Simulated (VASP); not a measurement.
Input of a VASP 6.6.1 run:

The input INCAR:

```
SYSTEM = Hf6TiO16
ALGO = Normal ; EDIFF = 1E-6
ENCUT = 520 ; GGA = PE
GGA_COMPAT = .False. ; ISIF = 2
ISMEAR = -1 ; LASPH = .True.
LCHARG = .False. ; LREAL = .False.
LWAVE = .False. ; NBANDS = 101
NELECT = 172.0 ; NELM = 120
PREC = Accurate ; SIGMA = 0.01
```

Contents of KPOINTS:

```
Automatic mesh
0
Gamma
  1 1 1
  0.25 0.25 0.25
```

The input POSCAR:

```
Hf6TiO16
1.0
    0.0000000000      5.0697034800      5.1017273300
    5.2943205200      0.0000000000      5.1017273300
    5.2943205200      5.0697034800      0.0000000000
Hf Ti O
6 1 16
Direct
    0.2463325579      0.0154428985      0.0088878914
    0.7828243605      0.9775313816      0.4770605667
    0.2321482000      0.0448824816      0.4778323766
    0.7294065788      0.5290117146      0.0107004146
    0.2400483996      0.4997812220      0.4613551468
    0.7665124833      0.9962628315      0.9520704742
    0.3319774735      0.4991422093      0.9307241865
   -0.0050715665      0.2773356273      0.1008381142
    0.5292285009      0.8640215770      0.5289643542
    0.3610809134      0.4387844530      0.7077184792
    0.9131520050      0.9434836769      0.1642658404
    0.1654527513      0.3913153424      0.2993608239
    0.5846119091      0.9370350740      0.8168258729
    0.3694314655      0.6644105372      0.1012952761
    0.8772193854      0.1176471905      0.6049596078
    0.1587875908      0.8508188948      0.3876378581
    0.6368021640      0.3584436952      0.9108228659
    0.4114551707      0.0915697528      0.1244166038
    0.9136994984      0.6133862308      0.6761384540
    0.1791370986      0.1820907525      0.7071910699
    0.7392086227      0.6859332028      0.1520734844
    0.1303288996      0.7864149202      0.8335619905
    0.5669860319      0.2905109915      0.3602031062
```

Potentials or basis: VASP PAW PBE potentials, release 64 (Hf_pv, Ti_sv, O).

The run is started by

```bash
$ cat potpaw_PBE.64/Hf_pv/POTCAR potpaw_PBE.64/Ti_sv/POTCAR potpaw_PBE.64/O/POTCAR > POTCAR
$ mpirun -np 1 vasp_std > vasp.out
```

Task: Estimate the largest force.

Result: 1.564 eV/Å.

Forces in eV/Å, atoms in the order of the input:
```
Hf   0.150 -0.054  0.095
Hf   0.030 -0.032 -0.088
Hf  -0.256  0.128  0.095
Hf  -0.077 -0.105  0.017
Hf  -0.126  0.167 -0.115
Hf  -0.185  0.068  0.065
Ti   0.447  0.568 -1.387
O   -0.054 -0.166  0.138
O    0.226 -0.212  0.468
O   -0.019 -0.170 -0.331
O    0.012 -0.048  0.113
O   -0.279  0.176  0.224
O   -0.066  0.085 -0.086
O    0.056 -0.111  0.044
O   -0.080  0.126 -0.115
O   -0.081  0.046  0.090
O    0.150  0.228 -0.007
O    0.059 -0.320  0.079
O    0.025 -0.135  0.182
O   -0.112 -0.069 -0.028
O    0.067 -0.188  0.081
O   -0.013  0.002  0.066
O    0.126  0.016  0.401
```

Caveat: the cell carries a net charge on a neutralising background, which shifts energy and pressure.

The PBE single point behind this (23 atoms in its input) took 5 min (wall time) on one MPI rank of AMD EPYC (Zen 3). The host was shared with other jobs, which can slow a run.
